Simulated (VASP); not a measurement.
TaW17S36 (a cell with a defect): single point with PBE

The system is TaW17S36 (a cell with a defect).

```xyz
54
Lattice="9.5400 0.0000 0.0000 -4.7700 8.2619 0.0000 0.0000 0.0000 12.5000" Properties=species:S:1:pos:R:3 pbc="T T T"
Ta    0.0000    1.8360    3.1250
W    -1.5901    4.6012    3.1250
W    -3.1703    7.3382    3.1250
W     3.1898    1.8304    3.1250
W     1.5901    4.6012    3.1250
W     0.0000    7.3439    3.1250
W     6.3502    1.8304    3.1250
W     4.7700    4.5899    3.1250
W     3.1703    7.3382    3.1250
W     1.5897    0.9182    9.3750
W     0.0000    3.6716    9.3750
W    -1.5903    6.4257    9.3750
W     4.7700    0.9183    9.3750
W     3.1798    3.6718    9.3750
W     1.5903    6.4257    9.3750
W     7.9503    0.9182    9.3750
W     6.3602    3.6718    9.3750
W     4.7700    6.4261    9.3750
S     0.0000    1.8360    7.8078
S    -1.5897    4.5897    7.8083
S    -3.1800    7.3443    7.8083
S     3.1797    1.8358    7.8083
S     1.5897    4.5897    7.8083
S     0.0000    7.3439    7.8089
S     6.3603    1.8358    7.8083
S     4.7700    4.5899    7.8085
S     3.1800    7.3443    7.8083
S     1.6177    0.9020    1.5490
S     0.0000    3.7039    1.5490
S    -1.5875    6.4274    1.5586
S     4.7700    0.9150    1.5586
S     3.1787    3.6712    1.5647
S     1.5875    6.4274    1.5586
S     7.9223    0.9020    1.5490
S     6.3613    3.6712    1.5647
S     4.7700    6.4274    1.5647
S     0.0000    1.8360   10.9422
S    -1.5897    4.5897   10.9417
S    -3.1800    7.3443   10.9417
S     3.1797    1.8358   10.9417
S     1.5897    4.5897   10.9417
S     0.0000    7.3439   10.9411
S     6.3603    1.8358   10.9417
S     4.7700    4.5899   10.9415
S     3.1800    7.3443   10.9417
S     1.6177    0.9020    4.7010
S     0.0000    3.7039    4.7010
S    -1.5875    6.4274    4.6914
S     4.7700    0.9150    4.6914
S     3.1787    3.6712    4.6853
S     1.5875    6.4274    4.6914
S     7.9223    0.9020    4.7010
S     6.3613    3.6712    4.6853
S     4.7700    6.4274    4.6853
```

```json
{"Program": "VASP 6.6.1", "Task": "single point", "Functional": "PBE", "Potentials or basis": "VASP PAW PBE potentials, release 64 (Ta_pv, W_sv, S)", "Cutoff": "520 eV", "k mesh": "3 × 3 × 2", "Occupations": "fermi-dirac, width 0.01 eV", "Spin": "no spin polarisation"}
```

```
Largest force : 0.027 eV/Å
```

Forces on the atoms (eV/Å):
```
Ta   0.000  0.000  0.000
W    0.011 -0.003  0.000
W    0.003  0.011  0.000
W   -0.008 -0.008  0.000
W   -0.011 -0.003  0.000
W    0.000  0.000  0.000
W    0.008 -0.008  0.000
W    0.000  0.000  0.000
W   -0.003  0.011  0.000
W    0.001 -0.001  0.000
W    0.000  0.001  0.000
W    0.003  0.002  0.000
W    0.000 -0.003  0.000
W    0.000  0.000  0.000
W   -0.003  0.002  0.000
W   -0.001 -0.001  0.000
W    0.000  0.000  0.000
W    0.000  0.000  0.000
S    0.000  0.000  0.000
S    0.001  0.000  0.001
S    0.001  0.001  0.001
S    0.000 -0.001  0.001
S   -0.001  0.000  0.001
S    0.000  0.000 -0.002
S    0.000 -0.001  0.001
S    0.000  0.000  0.000
S   -0.001  0.001  0.001
S    0.021 -0.012 -0.012
S    0.000  0.025 -0.012
S   -0.006 -0.004  0.016
S    0.000  0.007  0.016
S    0.009  0.005 -0.004
S    0.006 -0.004  0.016
S   -0.021 -0.012 -0.012
S   -0.009  0.005 -0.004
S    0.000 -0.010 -0.004
S    0.000  0.000  0.000
S    0.001  0.000 -0.001
S    0.001  0.001 -0.001
S    0.000 -0.001 -0.001
S   -0.001  0.000 -0.001
S    0.000  0.000  0.002
S    0.000 -0.001 -0.001
S    0.000  0.000  0.000
S   -0.001  0.001 -0.001
S    0.021 -0.012  0.012
S    0.000  0.025  0.012
S   -0.006 -0.004 -0.016
S    0.000  0.007 -0.016
S    0.009  0.005  0.004
S    0.006 -0.004 -0.016
S   -0.021 -0.012  0.012
S   -0.009  0.005  0.004
S    0.000 -0.010  0.004
```

Levels at points of the mesh, in eV from the Fermi level:
| k point | band 228 | band 229 | band 230 | band 231 | band 232 | band 233 | band 234 | band 235 | band 236 | band 237 |
| --- | --- | --- | --- | --- | --- | --- | --- | --- | --- | --- |
| (0.00, 0.00, 0.00) | -0.53 | -0.16 | -0.16 | 0.05 | 0.05 | 0.53 | 1.70 | 1.70 | 1.73 | 1.88 |
| (0.00, 0.00, 0.50) | -0.13 | -0.13 | 0.00 | 0.00 | 0.19 | 0.28 | 1.70 | 1.70 | 1.73 | 1.91 |

It took 120 s on 1 × NVIDIA H100 80GB with 1 thread of Intel Xeon 8481C, with other jobs on the host, peak memory 2.2 GiB.

Caveat: the cell carries a net charge on a neutralising background, which shifts energy and pressure; the cell is charged against a uniform background, so pressure and absolute levels hang on convention; spin-orbit coupling is left out, which moves the levels of the heavy elements.
